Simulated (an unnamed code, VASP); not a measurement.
**Li in VASP and in the unnamed code**

```
Li
1.0
     0.00000    2.20200    2.09190
     2.20200    0.00000    2.09190
     2.20200    2.20200    0.00000
Li
1
Direct
  0.00000 0.00000 0.00000
```

Change from the starting cell: strain +0.000 along x and y, -0.050 along z, atoms carried along.

Alike in both runs: task single point; functional r2SCAN; k mesh 18 × 18 × 18; occupations gaussian, width 0.15 eV; no spin polarisation.

```csv
,VASP,unnamed code
version,VASP 6.6.1,unnamed code
potentials or method,"VASP PAW PBE potentials, release 64 (Li_sv)","scalar-relativistic, plane waves, PAW"
plane-wave cutoff (eV),830,500
valence electrons in the cell,3,3
```

```tsv
	VASP	unnamed code	unnamed code less VASP
gap on the k mesh at the Fermi level (eV)	none	none	-
pressure (GPa)	0.3	0.5	+0.13
traceless stress, the component that is largest in VASP (GPa)	0.20	0.15	-0.052
```

VASP's potentials were made for PBE, not for r2SCAN. A gap of «none» marks a metal or a gap that the smearing closes.
